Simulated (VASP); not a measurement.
# Se (R-3) in VASP: notebook, part 2 of 2

VASP 6.6.1.

## (4) Single point, PBE (27.78 Å³/atom)

This run uses another cell than the first one, of 27.78 Å³/atom.

INCAR

```
SYSTEM = Se
PREC = Accurate
ENCUT = 520
EDIFF = 1E-6
ISMEAR = -1
SIGMA = 0.01
LREAL = .False.
LASPH = .True.
NELM = 100
ALGO = Normal
ISIF = 2
LWAVE = .False.
LCHARG = .False.
GGA = PE
NBANDS = 27
```

KPOINTS

```
regular mesh
0
Gamma
  6 6 6
  0 0 0
```

POSCAR

```
Se
1.0
    5.6998737542      3.2908236463      1.4812347869
   -5.6998737542      3.2908236463      1.4812347869
    0.0000000000     -6.5816472927      1.4812347869
Se
6
Direct
    0.2806600000      0.1625100000      0.9181800000
    0.9181800000      0.2806600000      0.1625100000
    0.1625100000      0.9181800000      0.2806600000
    0.7193400000      0.8374900000      0.0818200000
    0.0818200000      0.7193400000      0.8374900000
    0.8374900000      0.0818200000      0.7193400000
```

Potentials or basis: VASP PAW PBE potentials, release 64 (Se).

On the command line:

```
$ cat potpaw_PBE.64/Se/POTCAR > POTCAR
$ mpirun -np 1 vasp_std > vasp.out
```

OUTCAR:

```text
SYSTEM = Se
   PREC = Accurate
   ENCUT = 520
   EDIFF = 1E-6
   ISMEAR = -1
   LREAL = .False.
   LASPH = .True.
   NELM = 100
   ISIF = 2
   GGA = PE

 ion  position               nearest neighbor table
   1  0.281  0.163  0.918-   5 2.36   6 2.36
   2  0.918  0.281  0.163-   4 2.36   6 2.36
   3  0.163  0.918  0.281-   4 2.36   5 2.36
   4  0.719  0.837  0.082-   2 2.36   3 2.36
   5  0.082  0.719  0.837-   1 2.36   3 2.36
   6  0.837  0.082  0.719-   1 2.36   2 2.36

  LATTYP: Found a trigonal (rhomboedric) cell.
 ALAT       =     6.7462684188
 COS(alpha) =    -0.4276877573

  Lattice vectors:

 A1 = (   5.6998737542,   3.2908236463,   1.4812347869)
 A2 = (  -5.6998737542,   3.2908236463,   1.4812347869)
 A3 = (   0.0000000000,  -6.5816472927,   1.4812347869)

Analysis of symmetry for initial positions (statically):
=====================================================================
 Subroutine PRICEL returns:
 Original cell was already a primitive cell.

 Routine SETGRP: Setting up the symmetry group for a
[... 176 lines left out ...]

 val. band max:        2.2790921746   @ k =   0.5000   0.5000   0.5000
 cond. band min:       3.4557872175   @ k =  -0.1667   0.1667   0.1667
 fundamental gap:      1.1766950429
 Fermi energy:         2.5325924515

 k-point     1 :       0.0000    0.0000    0.0000
  band No.  band energies     occupation
      1     -13.4375      2.00000
      2     -11.7395      2.00000
      3     -11.7395      2.00000
      4      -9.5199      2.00000
      5      -9.5199      2.00000
      6      -7.8641      2.00000
[... 709 lines left out ...]
     26       8.3700      0.00000
     27       8.9285      0.00000

 [... further k-points ...]

------------------------ aborting loop because EDIFF is reached ----------------------------------------

  FORCE on cell =-STRESS in cart. coord.  units (eV):
  Direction    XX          YY          ZZ          XY          YZ          ZX
  --------------------------------------------------------------------------------------
  -------------------------------------------------------------------------------------
  Total        2.3804552      2.3804552      2.2407194      0.0000004     -0.0000000      0.0000000
  in kB       22.8783974     22.8783974     21.5354059      0.0000043     -0.0000000      0.0000000
  external PRESSURE =      22.4307336 kB  Pullay stress =       0.0000000 kB

 VOLUME and BASIS-vectors are now :
 -----------------------------------------------------------------------------
  energy-cutoff  :      520.00
  volume of cell :      166.70
      direct lattice vectors                 reciprocal lattice vectors
     5.699873754  3.290823646  1.481234787     0.087721241  0.050645882  0.225037473
    -5.699873754  3.290823646  1.481234787    -0.087721241  0.050645882  0.225037473
     0.000000000 -6.581647293  1.481234787     0.000000000 -0.101291764  0.225037473

 POSITION                                       TOTAL-FORCE (eV/Angst)
 -----------------------------------------------------------------------------------
      0.67344     -4.58474      2.01648         0.150477      0.281218      0.228085
      3.63378      2.87559      2.01648        -0.318780     -0.010292      0.228085
     -4.30722      1.70916      2.01648         0.168303     -0.270926      0.228085
     -0.67344      4.58474      2.42723        -0.150477     -0.281218     -0.228085
     -3.63378     -2.87559      2.42723         0.318780      0.010292     -0.228085
      4.30722     -1.70916      2.42723        -0.168303      0.270926     -0.228085
 -----------------------------------------------------------------------------------
    total drift:                                0.000000     -0.000000     -0.000000

  FREE ENERGIE OF THE ION-ELECTRON SYSTEM (eV)
  ---------------------------------------------------
  free  energy   TOTEN  =       -20.7232162629 eV

  energy  without entropy=      -20.7232162629  energy(sigma->0) =      -20.72321626
```

OSZICAR:

```text
N       E                     dE             d eps       ncg     rms          rms(c)
DAV:   1     0.197205097147E+03    0.19721E+03   -0.14559E+04  2160   0.112E+03
DAV:   2    -0.438447619624E+01   -0.20159E+03   -0.19554E+03  2832   0.186E+02
DAV:   3    -0.207695977717E+02   -0.16385E+02   -0.16254E+02  2831   0.584E+01
DAV:   4    -0.209598142192E+02   -0.19022E+00   -0.18990E+00  2447   0.722E+00
DAV:   5    -0.209616174307E+02   -0.18032E-02   -0.18029E-02  2632   0.728E-01    0.964E+00
DAV:   6    -0.207915747090E+02    0.17004E+00   -0.96597E-02  2428   0.151E+00    0.590E+00
DAV:   7    -0.207235669367E+02    0.68008E-01   -0.20640E-01  2391   0.219E+00    0.299E-01
DAV:   8    -0.207229689302E+02    0.59801E-03   -0.17699E-02  2352   0.651E-01    0.126E-01
DAV:   9    -0.207231480881E+02   -0.17916E-03   -0.49810E-04  2756   0.113E-01    0.460E-02
DAV:  10    -0.207232096265E+02   -0.61538E-04   -0.79471E-05  2373   0.473E-02    0.114E-02
DAV:  11    -0.207232155082E+02   -0.58817E-05   -0.10995E-05  2572   0.164E-02    0.552E-03
DAV:  12    -0.207232162629E+02   -0.75468E-06   -0.17777E-06  1428   0.714E-03
   1 F= -.20723216E+02 E0= -.20723216E+02  d E =-.269546E-13
```

stdout:

```text
POSCAR found type information on POSCAR Se
 POSCAR found :  1 types and       6 ions
 scaLAPACK will be used
 LDA part: xc-table for (Slater+PW92), standard interpolation
 POSCAR, INCAR and KPOINTS ok, starting setup
 FFT: planning ... GRIDC
 FFT: planning ... GRID_SOFT
 FFT: planning ... GRID
 WAVECAR not read
 entering main loop
```

It took 1.9 min on 1 thread of Intel Xeon Platinum 8488C (Sapphire Rapids), shared host; peak memory 0.39 GiB.

What came out:

```yaml
Free_energy: -20.7232 eV
Pressure: 2.2 GPa
Largest_force: 0.392 eV/Å
Band_gap_on_the_k_mesh: 1.18 eV (least direct gap 1.42 eV)
```

Forces on the atoms (eV/Å):
```
Se   0.150  0.281  0.228
Se  -0.319 -0.010  0.228
Se   0.168 -0.271  0.228
Se  -0.150 -0.281 -0.228
Se   0.319  0.010 -0.228
Se  -0.168  0.271 -0.228
```

Levels at points of the mesh, in eV from the valence-band top:
| k point | band 14 | band 15 | band 16 | band 17 | band 18 | band 19 | band 20 | band 21 | band 22 | band 23 |
| --- | --- | --- | --- | --- | --- | --- | --- | --- | --- | --- |
| (0.00, 0.00, 0.00) | -1.25 | -0.79 | -0.79 | -0.68 | -0.68 | 1.72 | 1.72 | 2.54 | 2.77 | 2.77 |
| (0.50, 0.00, 0.00) | -1.47 | -1.29 | -0.92 | -0.37 | -0.35 | 1.67 | 1.84 | 2.57 | 2.99 | 3.10 |
| (0.50, 0.50, 0.00) | -1.45 | -1.40 | -1.16 | -0.90 | -0.38 | 1.44 | 1.71 | 2.27 | 2.95 | 3.37 |
| (0.50, 0.50, 0.50) | -1.53 | -1.53 | -1.29 | -1.29 | 0.00 | 1.42 | 1.42 | 1.87 | 3.52 | 4.18 |

Caveat: this functional lacks dispersion, which holds the molecules together, so the pressure and a relaxed volume are unreliable.

## (5) Single point, PBE (28.61 Å³/atom)

This run uses another cell than the first one, of 28.61 Å³/atom.

INCAR

```
SYSTEM = Se
PREC     = Accurate       ! precision mode
ENCUT    = 520            ! plane-wave cutoff, eV
EDIFF    = 1E-6           ! SCF threshold, eV
ISMEAR   = -1             ! smearing method
SIGMA    = 0.01           ! smearing width, eV
LREAL    = .FALSE.        ! projectors in reciprocal space
LASPH    = .TRUE.         ! aspherical terms in the spheres
NELM     = 60             ! most SCF steps
ALGO     = Normal         ! electronic algorithm
ISIF     = 2              ! what is computed and relaxed
LWAVE    = .FALSE.        ! write WAVECAR
LCHARG   = .FALSE.        ! write CHGCAR
GGA      = PE             ! functional
NBANDS   = 27             ! bands
```

KPOINTS

```
Automatic mesh
0
G
  6 6 6
  0 0 0
```

POSCAR, as its differences from that of step 4:

```diff
@@ -2,5 +2,5 @@
 1.0
-    5.6998737542      3.2908236463      1.4812347869
-   -5.6998737542      3.2908236463      1.4812347869
-    0.0000000000     -6.5816472927      1.4812347869
+    5.7557584332      3.3230886808      1.4957576226
+   -5.7557584332      3.3230886808      1.4957576226
+    0.0000000000     -6.6461773616      1.4957576226
 Se
```

On the command line:

```
$ cat potpaw_PBE.64/Se/POTCAR > POTCAR
$ mpirun -np 1 vasp_std > vasp.out
```

It took 2.5 min on 1 thread of Intel Xeon Platinum 8488C (Sapphire Rapids), shared host; peak memory 0.45 GiB.

It converged, with:

```
Free energy            : -20.7676 eV
Pressure               : 0.7 GPa
Largest force          : 0.106 eV/Å
Band gap on the k mesh : 1.13 eV (least direct gap 1.37 eV)
```

Forces on the atoms (eV/Å):
```
Se   0.086  0.063 -0.002
Se  -0.097  0.043 -0.002
Se   0.011 -0.106 -0.002
Se  -0.086 -0.063  0.002
Se   0.097 -0.043  0.002
Se  -0.011  0.106  0.002
```

Stress tensor (GPa, compression positive):
```
0.42 0.00 0.00
0.00 0.42 0.00
0.00 0.00 1.15
```

Levels at points of the mesh, in eV from the valence-band top:
```tsv
k point	band 16	band 17	band 18	band 19	band 20	band 21
(0.00, 0.00, 0.00)	-0.75	-0.65	-0.65	1.65	1.65	2.43
(0.50, 0.00, 0.00)	-0.90	-0.36	-0.35	1.62	1.79	2.49
(0.50, 0.50, 0.00)	-1.10	-0.86	-0.38	1.39	1.67	2.21
(0.50, 0.50, 0.50)	-1.24	-1.24	0.00	1.37	1.37	1.85
```

Caveat: this functional lacks dispersion, which holds the molecules together, so the pressure and a relaxed volume are unreliable. A k mesh can miss the band edges.

## (6) The runs side by side

| cell | gap on the mesh (eV) | pressure (GPa) | largest force (eV/Å) |
| --- | --- | --- | --- |
| a = 6.587 Å, angles 115.3°, 6 atoms | 1.31 | 7.0 | 1.29 |
| a = 6.679 Å, angles 115.3°, 6 atoms | 1.23 | 4.1 | 0.75 |
| a = 6.746 Å, angles 115.3°, 6 atoms | 1.18 | 2.2 | 0.39 |
| a = 6.812 Å, angles 115.3°, 6 atoms | 1.13 | 0.7 | 0.11 |

Alike in all rows: task single point; level PBE; potentials or basis VASP PAW PBE potentials, release 64 (Se); no spin polarisation; k mesh 6 × 6 × 6; cutoff (eV) 520; smearing fermi-dirac 0.01 eV.

Caveats: this functional lacks dispersion, which holds the molecules together, so the pressure and a relaxed volume are unreliable; the cell stands under pressure (at least some runs); forces of over 1 eV/Å act on the atoms, so gaps and moduli don't describe the material at rest (at least some runs).

Absolute energies hang on the potentials; compare differences alone.
